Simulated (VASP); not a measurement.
A run of VASP 6.6.1:

The input INCAR:

```
ALGO     = Normal         # electronic algorithm
EDIFF    = 1E-7           # SCF threshold, eV
ENCUT    = 520            # plane-wave cutoff, eV
GGA      = PE             # functional
ISIF     = 2              # what is computed and relaxed
ISMEAR   = -1             # smearing method
LASPH    = T              # aspherical terms in the spheres
LCHARG   = F              # write CHGCAR
LREAL    = F              # projectors in reciprocal space
LWAVE    = F              # write WAVECAR
NBANDS   = 21             # bands
NELM     = 80             # most SCF steps
PREC     = Accurate       # precision mode
SIGMA    = 0.02           # smearing width, eV
```

File KPOINTS:

```
k-points
0
Gamma
  8 8 8
```

POSCAR

```
PbF2
1.0
    0.0000000000      2.9604388914      2.9604388914
    3.0356340392      0.0000000000      2.9604388914
    3.0356340392      2.9604388914      0.0000000000
Pb F
1 2
Direct
    0.0000000000      0.0000000000      0.0000000000
    0.2500000000      0.2500000000      0.2500000000
    0.7500000000      0.7500000000      0.7500000000
```

Potentials or basis: VASP PAW PBE potentials, release 64 (Pb_d, F).

Run with:

```bash
$ cat potpaw_PBE.64/Pb_d/POTCAR potpaw_PBE.64/F/POTCAR > POTCAR
$ mpirun -np 1 vasp_std > vasp.out
```

Hardware: 1 thread of Intel(R) Xeon(R) Platinum 8488C (Sapphire Rapids), on a shared host.

Question: How long does it take, and how much memory?

Answer: Wall time 44 s on 1 thread of Intel(R) Xeon(R) Platinum 8488C (Sapphire Rapids), with other jobs on the host, peak memory 0.21 GiB. Counts: scf iterations 14, k points 59.
